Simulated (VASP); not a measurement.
# Zn10S9 in VASP: single point with PBEsol

Aim: the single point of Zn10S9 with PBEsol.

Everything below comes from runs of VASP 6.6.1. Logs are shortened: lines on timing, memory, paths and dates and some standing lists are left out, and cuts for length are marked.

### 1 The cell of the first run

The cell holds a slab with vacuum, 19 atoms: a = 5.357 Å, b = 6.560 Å, c = 25.780 Å, α = 90.00°, β = 90.00°, γ = 114.09°.

### 2 Single point, PBEsol

Input file INCAR:

```
SYSTEM = Zn10S9
PREC = Accurate ; ENCUT = 520
EDIFF = 1E-7 ; ISMEAR = 0
SIGMA = 0.05 ; LREAL = Auto
LASPH = .True. ; NELM = 100
ALGO = Fast ; ISIF = 2
LWAVE = .False. ; LCHARG = .False.
LDIPOL = .True. ; IDIPOL = 3
DIPOL = 0.5 0.5 0.500 ; GGA = PS
NBANDS = 102
```

Input file KPOINTS:

```
regular mesh
0
Gamma
  6 5 1
  0 0 0
```

Input file POSCAR:

```
Zn10S9
1.0
    5.3565181502      0.0000000000      0.0000000000
   -2.6782590751      5.9887693533      0.0000000000
    0.0000000000      0.0000000000     25.7797848359
Zn S
10 9
Direct
    0.7000000000      0.4000000000      0.2909256244
    0.4000000000      0.8000000000      0.3373865967
    0.1000000000      0.2000000000      0.3838475691
    0.8000000000      0.6000000000      0.4303085415
    0.5000000000      0.0000000000      0.4767695138
    0.2000000000      0.4000000000      0.5232304862
    0.9000000000      0.8000000000      0.5696914585
    0.6000000000      0.2000000000      0.6161524309
    0.3000000000      0.6000000000      0.6626134033
    0.0000000000      0.0000000000      0.7090743756
    0.8000000000      0.1000000000      0.3141561106
    0.5000000000      0.5000000000      0.3606170829
    0.2000000000      0.9000000000      0.4070780553
    0.9000000000      0.3000000000      0.4535390276
    0.6000000000      0.7000000000      0.5000000000
    0.3000000000      0.1000000000      0.5464609724
    0.0000000000      0.5000000000      0.5929219447
    0.7000000000      0.9000000000      0.6393829171
    0.4000000000      0.3000000000      0.6858438894
```

Potentials or basis: VASP PAW PBE potentials, release 64 (Zn, S).

Started as:

```
$ cat potpaw_PBE.64/Zn/POTCAR potpaw_PBE.64/S/POTCAR > POTCAR
$ mpirun -np 1 vasp_std > vasp.out
```

OUTCAR:

```text
SYSTEM = Zn10S9
   PREC = Accurate
   ENCUT = 520
   EDIFF = 1E-7
   ISMEAR = 0
   LREAL = Auto
   LASPH = .True.
   NELM = 100
   ISIF = 2
   GGA = PS

 ion  position               nearest neighbor table
   1  0.700  0.400  0.291-  12 2.32  11 2.32
   2  0.400  0.800  0.337-  11 2.32  12 2.32  13 2.32
   3  0.100  0.200  0.384-  11 2.32  14 2.32  12 2.32  13 2.32
   4  0.800  0.600  0.430-  15 2.32  14 2.32  13 2.32  12 2.32
   5  0.500  0.000  0.477-  13 2.32  15 2.32  14 2.32  16 2.32
   6  0.200  0.400  0.523-  17 2.32  16 2.32  15 2.32  14 2.32
   7  0.900  0.800  0.570-  15 2.32  16 2.32  17 2.32  18 2.32
   8  0.600  0.200  0.616-  19 2.32  16 2.32  17 2.32  18 2.32
   9  0.300  0.600  0.663-  19 2.32  18 2.32  17 2.32
  10  0.000  0.000  0.709-  18 2.32  19 2.32
  11  0.800  0.100  0.314-   3 2.32   2 2.32   1 2.32
  12  0.500  0.500  0.361-   1 2.32   2 2.32   3 2.32   4 2.32
  13  0.200  0.900  0.407-   5 2.32   4 2.32   3 2.32   2 2.32
  14  0.900  0.300  0.454-   3 2.32   4 2.32   5 2.32   6 2.32
  15  0.600  0.700  0.500-   4 2.32   7 2.32   5 2.32   6 2.32
  16  0.300  0.100  0.546-   8 2.32   7 2.32   6 2.32   5 2.32
  17  0.000  0.500  0.593-   6 2.32   7 2.32   8 2.32   9 2.32
  18  0.700  0.900  0.639-  10 2.32   9 2.32   8 2.32   7 2.32
  19  0.400  0.300  0.686-   8 2.32   9 2.32  10 2.32

  LATTYP: Found a base centered orthorhombic cell.
 ALAT       =     5.3565181502
 B/A-ratio  =     2.2360679775
 C/A-ratio  =     4.8127877313

  Lattice vectors:

 A1 = (   2.6782590751,  -5.9887693533,   0.0000000000)
 A2 = (   2.6782590751,   5.9887693533,   0.0000000000)
 A3 = (   0.0000000000,   0.0000000000,  25.7797848359)

Analysis of symmetry for initial positions (statically):
=====================================================================
 Subroutine PRICEL returns:
 Original cell was already a primitive cell.

 Routine SETGRP: Setting up the symmetry group for a
 base centered orthorhombic supercell.

 Subroutine GETGRP returns: Found  2 space group operations
 (whereof  1 operations were pure point group operations)
 out of a pool of  8 trial point group operations.

The static configuration has the point symmetry C_1 .
 The point group associated with its full space group is C_2 .

Analysis of symmetry for dynamics (positions and initial velocities):
=====================================================================
 Subroutine PRICEL returns:
 Original cell was already a primitive cell.

[... 166 lines left out ...]
   NELECT =     174.0000    total number of electrons
   NUPDOWN=      -1.0000    fix difference up-down
   EMIN   =  10.00;   EMAX   =-10.00  energy-range for DOS
   EFERMI =   0.00;   METHOD = LEGACY
   ISMEAR =     0;   SIGMA  =   0.05  broadening in eV -4-tet -1-fermi 0-gaus
   EFERMI_NEDOS =   21; number of points for ismear=-14 and -15
   IALGO  =     68    algorithm
   IMIX   =      4    mixing-type and parameters
     AMIX     =   0.40;   BMIX     =  1.00
     AMIX_MAG =   1.60;   BMIX_MAG =  1.00
  volume/ion in A,a.u.               =      43.53       293.73
  Fermi-wavevector in a.u.,A,eV,Ry     =   0.973699  1.840024 12.899546  0.948090
  Thomas-Fermi vector in A             =   2.104100
   LORBIT       =      0    0 simple, 1 ext, 2 COOP (PROOUT), +10 PAW based schemes
   GGA     = PS    functional components
   LHFCALC =     F    Hartree Fock is set to
   AEXX    =    0.0000 exact exchange contribution
   IVDW    =     0    specifies the selected vdW correction
   LEPSILON=     F    determine dielectric tensor
   LRPA    =     F    only Hartree local field effects (RPA)
 non-spin polarized calculation
 RMM-DIIS sequential band-by-band and
 Gauss-broadening in eV      SIGMA  =   0.05
  energy-cutoff  :      520.00
  volume of cell :      826.99
 maximum number of plane-waves:     22330
   NGX = 19   NGY = 25   NGZ = 95

 number of electron     173.9999932 magnetization

 dipolmoment           0.000000      0.000000      0.000000 electrons x Angstroem

 Free energy of the ion-electron system (eV)
  ---------------------------------------------------
  ext. energy  EPLUGINS =         0.00000000
  ---------------------------------------------------
  free energy    TOTEN  =       -63.66997331 eV

  energy without entropy =      -63.64307841  energy(sigma->0) =      -63.65652586

 E-fermi :  -0.6770     XC(G=0):  -5.1006

 val. band max:       -0.6783972911   @ k =   0.3333   0.4000   0.0000
 cond. band min:      -0.6676367442   @ k =  -0.3333   0.2000   0.0000
 fundamental gap:      0.0107605469
 Fermi energy:        -0.6770257883

 k-point     1 :       0.0000    0.0000    0.0000
  band No.  band energies     occupation
      1     -15.4280      2.00000
      2     -15.0936      2.00000
      3     -14.6581      2.00000
      4     -14.3922      2.00000
      5     -14.3116      2.00000
      6     -14.2655      2.00000
[... 1621 lines left out ...]
     98       2.3787      0.00000
     99       2.6336      0.00000
 [bands above 99 left out]

------------------------ aborting loop because EDIFF is reached ----------------------------------------

 vacuum level on the upper side and lower side of the slab       (xc-potential included)        -0.070        -0.070

  FORCE on cell =-STRESS in cart. coord.  units (eV):
  Direction    XX          YY          ZZ          XY          YZ          ZX
  --------------------------------------------------------------------------------------
  -------------------------------------------------------------------------------------
  Total       -1.4937439     -1.9592422     -0.0560656      0.0000000      0.4024128      0.0000000
  in kB       -2.8939249     -3.7957644     -0.1086195      0.0000000      0.7796199      0.0000000
  external PRESSURE =      -2.2661029 kB  Pullay stress =       0.0000000 kB

 VOLUME and BASIS-vectors are now :
 -----------------------------------------------------------------------------
  energy-cutoff  :      520.00
  volume of cell :      826.99
      direct lattice vectors                 reciprocal lattice vectors
     5.356518150  0.000000000  0.000000000     0.186688437  0.083489607  0.000000000
    -2.678259075  5.988769353  0.000000000     0.000000000  0.166979214  0.000000000
     0.000000000  0.000000000 25.779784836     0.000000000  0.000000000  0.038790083

 POSITION                                       TOTAL-FORCE (eV/Angst)
 -----------------------------------------------------------------------------------
      2.67826      2.39551      7.50000         0.571486     -0.132360      0.463778
      0.00000      4.79102      8.69775         0.516894      0.509982      0.472765
      0.00000      1.19775      9.89551        -0.283468     -0.109773     -0.124768
      2.67826      3.59326     11.09326         0.096907      0.033345      0.102253
      2.67826      0.00000     12.29102         0.039855      0.028488      0.031094
      0.00000      2.39551     13.48877         0.039855     -0.028488     -0.031094
[... 11 lines left out ...]
      1.33913      5.38989     16.48315        -0.469352     -0.075618      0.259006
      1.33913      1.79663     17.68091        -0.209936      0.278831      0.647621
 -----------------------------------------------------------------------------------
    total drift:                               -0.000147      0.000108     -0.000048

  FREE ENERGIE OF THE ION-ELECTRON SYSTEM (eV)
  ---------------------------------------------------
  free  energy   TOTEN  =       -63.6699733119 eV

  energy  without entropy=      -63.6430784078  energy(sigma->0) =      -63.65652586

 vacuum level on the upper side and lower side of the slab         3.409         3.409
```

stdout:

```text
POSCAR found type information on POSCAR ZnS
 POSCAR found :  2 types and      19 ions
 scaLAPACK will be used
 -----------------------------------------------------------------------------
|                                                                             |
|                                                                             |
[... 21 lines left out ...]
|     Results are often still useful ...                                      |
|                                                                             |
 -----------------------------------------------------------------------------

 POSCAR, INCAR and KPOINTS ok, starting setup
 FFT: planning ... GRIDC
 FFT: planning ... GRID_SOFT
 FFT: planning ... GRID
 WAVECAR not read
 entering main loop
```

It took 53 min on 1 thread of Oxide Virtual Turin-like, shared host; peak memory 1.2 GiB.

What came out:

```
Free energy            : -63.6700 eV
Largest force          : 0.866 eV/Å
Band gap on the k mesh : zero (bands 87 and 88 overlap by 0.14 eV)
```

Forces in eV/Å, atoms in the order of the input:
```
Zn   0.571 -0.132  0.464
Zn   0.517  0.510  0.473
Zn  -0.283 -0.110 -0.125
Zn   0.097  0.033  0.102
Zn   0.040  0.028  0.031
Zn   0.040 -0.028 -0.031
Zn   0.097 -0.033 -0.102
Zn  -0.283  0.110  0.125
Zn   0.517 -0.510 -0.473
Zn   0.571  0.132 -0.464
S   -0.210 -0.279 -0.648
S   -0.469  0.076 -0.259
S   -0.212 -0.159 -0.190
S   -0.034  0.060  0.140
S   -0.034  0.000  0.000
S   -0.034 -0.060 -0.140
S   -0.212  0.159  0.190
S   -0.469 -0.076  0.259
S   -0.210  0.279  0.648
```

Caveat: the PAW data sets were made with another functional, which shifts forces and pressure a little.
